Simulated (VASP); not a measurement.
Wanted: the native input for a VASP 6.6.1 run.

| Item | Value |
| --- | --- |
| Task | single point |
| Functional | PBE |
| Potentials or basis | VASP PAW PBE potentials, release 64 (Sb, Se) |
| Cutoff | 500 eV |
| k mesh | 4 × 4 × 4 |
| Occupations | gaussian, width 0.1 eV |
| Spin | no spin polarisation |
| Dipole correction | no |
| Further INCAR settings | ALGO = Normal; EDIFF = 1e-06; NBANDS = 26 |

The structure of SbSe5 lies in POSCAR:

```
SbSe5
1.0
   -2.5991219758      3.7862125804      4.4461638610
    2.5991219758     -3.7862125804      4.4461638610
    2.5991219758      3.7862125804     -4.4461638610
Sb Se
1 5
Direct
    0.5000000000      0.0000000000      0.5000000000
    0.0076559581      0.7739278969      0.2337280611
    0.4598001642      0.2260721031      0.2337280611
    0.9923440419      0.2260721031      0.7662719389
    0.5401998358      0.7739278969      0.7662719389
    0.5000000000      0.5000000000      0.0000000000
```

The cell was generated, and may not be a known phase.

The input as run:

INCAR

```
SYSTEM = SbSe5
ALGO     = Normal         ! electronic algorithm
EDIFF    = 1E-6           ! SCF threshold, eV
ENCUT    = 500            ! plane-wave cutoff, eV
GGA      = PE             ! functional
GGA_COMPAT= .False.      
ISIF     = 2              ! what is computed and relaxed
ISMEAR   = 0              ! smearing method
LASPH    = .True.         ! aspherical terms in the spheres
LCHARG   = .False.        ! write CHGCAR
LREAL    = .False.        ! projectors in reciprocal space
LWAVE    = .False.        ! write WAVECAR
NBANDS   = 26             ! bands
NELM     = 120            ! most SCF steps
PREC     = Accurate       ! precision mode
SIGMA    = 0.1            ! smearing width, eV
```

KPOINTS

```
k-points
0
Gamma
  4 4 4
  0 0 0
```

Potentials or basis: VASP PAW PBE potentials, release 64 (Sb, Se).

The run is started by

```console
$ cat potpaw_PBE.64/Sb/POTCAR potpaw_PBE.64/Se/POTCAR > POTCAR
$ mpirun -np 1 vasp_std > vasp.out
```

Results of the run:

```
Pressure               : 0.8 GPa
Largest force          : 0.129 eV/Å
Band gap on the k mesh : zero (an odd number of electrons rules out a gap without spin polarisation)
```

Caveat: the stress differs along the axes, from -2 to 5 GPa; spin-orbit coupling is left out, which moves the levels of the heavy elements; an odd number of electrons without spin polarisation forces a metal; a magnetic or distorted state may lie lower.

Run time: 88 s on 1 thread of Intel(R) Xeon(R) Processor (Emerald Rapids) (shared host), peak memory 0.34 GiB.
